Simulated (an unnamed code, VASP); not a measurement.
## ScIn3As2 in VASP and in the unnamed code

```
Sc In As
1.0
     5.70337    0.00000    0.00000
    -2.85169    4.93927    0.00000
     0.00000    0.00000    5.32833
Sc In As
1 3 2
Direct
  0.00000 0.00000 0.83283
  0.50000 0.50000 0.47514
  0.50000 0.00000 0.47514
  0.00000 0.50000 0.47514
  0.66667 0.33333 0.96769
  0.33333 0.66667 0.96769
```

Change from the starting cell: species swapped into the ErCo3Ge2 type (P6mm, No. 183).

Alike in both runs: functional PBE; k mesh 12 × 12 × 8; occupations gaussian, width 0.1 eV; no spin polarisation.

The unnamed code relaxed the structure, and its values are those at the end. VASP's run is a single point on that final structure, the one shown.

|  | VASP | unnamed code |
| --- | --- | --- |
| version | VASP 6.6.1 | unnamed code |
| potentials or method | VASP PAW PBE potentials, release 64 (Sc_sv, In_d, As) | scalar-relativistic, plane waves, PAW |
| plane-wave cutoff (eV) | 520 | 420 |
| valence electrons in the cell | 60 | 80 |

```csv
,VASP,unnamed code,unnamed code less VASP
gap on the k mesh at the Fermi level (eV),none,none,-
pressure (GPa),0.0,0.0,-0.02
```

A gap of «none» marks a metal or a gap that the smearing closes. With one functional, cell and mesh, what is left measures potentials, basis and numerics. VASP's potentials hold 60 valence electrons a cell and the unnamed code's 80, so a difference there can come from the potentials and not from the codes.

How long it took:

|  | VASP | unnamed code |
| --- | --- | --- |
| wall time | not given | 6.5 min |
| run on | 1 core | 1 thread |
| processor | AMD EPYC 9R45 (Zen 5) | Intel Xeon Platinum 8259CL (Skylake/Cascade Lake) |
| launch command | `mpirun -np 1 vasp_std > vasp.out` | `dft run input.yaml --threads 1 --pin off --max-ram 2560MiB --backend cpu --events-out ev --progress --plain --runs-dir out` |

Each run was timed once on a shared host, so it is rough. The unnamed code's time covers its whole relaxation, of 6 steps. The unnamed code was a development build.
